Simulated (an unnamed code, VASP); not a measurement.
## Two plane-wave programs on Sn

The input INCAR:

```
PREC     = Accurate       # precision mode
ENCUT    = 520            # plane-wave cutoff, eV
EDIFF    = 1E-6           # SCF threshold, eV
ISMEAR   = 0              # smearing method
SIGMA    = 0.15           # smearing width, eV
LREAL    = False          # projectors in reciprocal space
LASPH    = True           # aspherical terms in the spheres
NELM     = 80             # most SCF steps
ALGO     = Fast           # electronic algorithm
ISIF     = 2              # what is computed and relaxed
LWAVE    = False          # write WAVECAR
LCHARG   = True           # write CHGCAR
GGA      = PE             # functional
LELF     = True           # ELF
LVHAR    = True         
NBANDS   = 51             # bands
```

KPOINTS

```
Automatic mesh
0
Gamma
  15 15 5
```

File POSCAR:

```
Sn
1.0
    3.3281477805     -3.3281477805      0.0000000000
    3.3281477805      0.0000000000     -3.3281477805
    6.6562955611      6.6562955611      6.6562955611
Sn
6
Direct
    0.6666666667      0.6666666667      0.8333333333
    1.0000000000      0.0000000000      0.5000000000
    0.3333333333      0.3333333333      0.1666666667
    0.6666666667      0.6666666667      0.0833333333
    1.0000000000      0.0000000000      0.7500000000
    0.3333333333      0.3333333333      0.4166666667
```

Input for the unnamed code:

```yaml
crystal:
  lattice:
    - [3.3281477805, -3.3281477805, 0.0]
    - [3.3281477805, 0.0, -3.3281477805]
    - [6.6562955611, 6.6562955611, 6.6562955611]
  atoms:
    - { symbol: Sn, position: [0.6666666667, 0.6666666667, 0.8333333333] }
    - { symbol: Sn, position: [1.0, 0.0, 0.5] }
    - { symbol: Sn, position: [0.3333333333, 0.3333333333, 0.1666666667] }
    - { symbol: Sn, position: [0.6666666667, 0.6666666667, 0.0833333333] }
    - { symbol: Sn, position: [1.0, 0.0, 0.75] }
    - { symbol: Sn, position: [0.3333333333, 0.3333333333, 0.4166666667] }
basis:
  ecutwfc: 420
kpoints:
  mp_grid: { grid: [15, 15, 5] }
hamiltonian:
  xc: pbe
scf:
  occupations: { method: gaussian, width: 0.15 }
output:
  forces: true
  stress: true
  eigenvalues: true
```

Alike in both runs: task single point; functional PBE; k mesh 15 × 15 × 5; occupations gaussian, width 0.15 eV; no spin polarisation.

|  | VASP | unnamed code |
| --- | --- | --- |
| version | VASP 6.6.1 | unnamed code |
| potentials or method | VASP PAW PBE potentials, release 64 (Sn_d) | scalar-relativistic, plane waves, PAW |
| plane-wave cutoff (eV) | 520 | 420 |
| valence electrons in the cell | 84 | 84 |

```tsv
	VASP	unnamed code	unnamed code less VASP
gap on the k mesh at the Fermi level (eV)	none	none	-
pressure (GPa)	-0.1	0.0	+0.03
```

A gap of «none» marks a metal or a gap that the smearing closes.

Time and hardware:

- unnamed code: 64 s of wall time on 2 threads of an Intel Xeon at 2.5 GHz (Skylake/Cascade Lake), started by `dft run input.yaml --threads 2 --pin off --max-ram 5120MiB --backend cpu --events-out ev --progress --plain --runs-dir out`.

Each run was timed once on a host shared with other jobs, which can slow it. A run may also have computed things that aren't shown. The unnamed code was a development build.
